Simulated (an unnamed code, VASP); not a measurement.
## One calculation of BiW, two programs

```
Bi W
1.0
     3.44379    0.00000    0.00000
     0.00000    3.44379    0.00000
     0.00000    0.00000    3.44379
Bi W
1 1
Direct
  0.50000 0.50000 0.50000
  0.00000 0.00000 0.00000
```

Alike in both runs: task relaxation of cell and atoms; functional PBE; k mesh 16 × 16 × 16; occupations gaussian, width 0.1 eV; no spin polarisation.

|  | VASP | unnamed code |
| --- | --- | --- |
| version | VASP 6.6.1 | unnamed code |
| potentials or method | VASP PAW PBE potentials, release 64 (Bi_d, W_sv) | scalar-relativistic, plane waves, PAW |
| plane-wave cutoff (eV) | 600 | 420 |
| valence electrons in the cell | 29 | 29 |

|  | VASP | unnamed code | unnamed code less VASP |
| --- | --- | --- | --- |
| gap on the k mesh at the Fermi level, each at its own relaxed structure (eV) | none | none | - |
| relaxed volume (Å³/atom) | 20.37 | 20.35 | -0.021 |
| relaxed length of the cell vector where the two differ most in proportion (Å) | 3.441 | 3.440 | -0.0012 |

A gap of «none» marks a metal or a gap that the smearing closes.

Neither program's run includes spin-orbit coupling.

Cost of the runs:

- unnamed code: 28 s of wall time on 1 thread of an Arm Neoverse V1, started by `dft run input.yaml --threads 1 --pin off --max-ram 2560MiB --backend cpu --events-out ev --progress --plain --runs-dir out`.

Each time is that of a single run on a shared host, so it is rough. The unnamed code's time covers its whole relaxation, of 4 steps. The unnamed code was a development build.
